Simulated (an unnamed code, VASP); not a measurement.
## Se: VASP beside the unnamed code

Contents of INCAR:

```
ALGO     = Normal         # electronic algorithm
EDIFF    = 1E-6           # SCF threshold, eV
ENCUT    = 520            # plane-wave cutoff, eV
GGA      = PE             # functional
ISIF     = 2              # what is computed and relaxed
ISMEAR   = 0              # smearing method
LASPH    = True           # aspherical terms in the spheres
LCHARG   = False          # write CHGCAR
LREAL    = False          # projectors in reciprocal space
LWAVE    = False          # write WAVECAR
NBANDS   = 20             # bands
NELM     = 100            # most SCF steps
PREC     = Accurate       # precision mode
SIGMA    = 0.1            # smearing width, eV
```

The input KPOINTS:

```
k-points
0
Gamma
  8 8 14
```

Contents of POSCAR:

```
Se
1.0
    6.2058629581      0.0000000000      0.0000000000
    0.0000000000      6.2058629581      0.0000000000
    0.0000000000      0.0000000000      3.2238000459
Se
4
Direct
    0.8833913800      0.8833913800      0.5000000000
    0.1166086200      0.1166086200      0.5000000000
    0.3833913800      0.6166086200      0.0000000000
    0.6166086200      0.3833913800      0.0000000000
```

Input for the unnamed code:

```yaml
crystal:
  lattice:
    - [6.2058629581, 0.0, 0.0]
    - [0.0, 6.2058629581, 0.0]
    - [0.0, 0.0, 3.2238000459]
  atoms:
    - { symbol: Se, position: [0.88339138, 0.88339138, 0.5] }
    - { symbol: Se, position: [0.11660862, 0.11660862, 0.5] }
    - { symbol: Se, position: [0.38339138, 0.61660862, 0.0] }
    - { symbol: Se, position: [0.61660862, 0.38339138, 0.0] }
basis:
  ecutwfc: 420
kpoints:
  mp_grid: { grid: [8, 8, 14] }
hamiltonian:
  xc: pbe
scf:
  occupations: { method: gaussian, width: 0.1 }
output:
  forces: true
  stress: true
  eigenvalues: true
  populations: true
```

Alike in both runs: task single point; functional PBE; k mesh 8 × 8 × 14; occupations gaussian, width 0.1 eV; no spin polarisation.

|  | VASP | unnamed code |
| --- | --- | --- |
| version | VASP 6.6.1 | unnamed code |
| potentials or method | VASP PAW PBE potentials, release 64 (Se) | scalar-relativistic, plane waves, PAW |
| plane-wave cutoff (eV) | 520 | 420 |
| valence electrons in the cell | 24 | 64 |

```csv
,VASP,unnamed code,unnamed code less VASP
gap on the k mesh at the Fermi level (eV),none,none,-
pressure (GPa),6.9,6.7,-0.25
"traceless stress, the component that is largest in VASP (GPa)",-7.41,-7.16,+0.243
rms of the force components (eV/Å),2.372,2.292,-0.0805
```

Atom by atom the forces differ by 0.080 eV/Å (rms over components). A gap of «none» marks a metal or a gap that the smearing closes. VASP's potentials hold 24 valence electrons a cell and the unnamed code's 64, so a difference there can come from the potentials and not from the codes.

Time and hardware:

|  | VASP | unnamed code |
| --- | --- | --- |
| wall time | not given | 63 s |
| run on | 1 core | 1 thread |
| processor | Intel Xeon Platinum 8259CL (Skylake/Cascade Lake) | not recorded |
| launch command | `mpirun -np 1 vasp_std > vasp.out` | `dft run input.yaml --threads 1 --pin off --max-ram 1331MiB --backend cpu --events-out ev --progress --plain --runs-dir out` |

Each run was timed once on a shared host, so it is rough. A time includes anything else that the run computed. The unnamed code was a development build. These times show the scale of the cost.
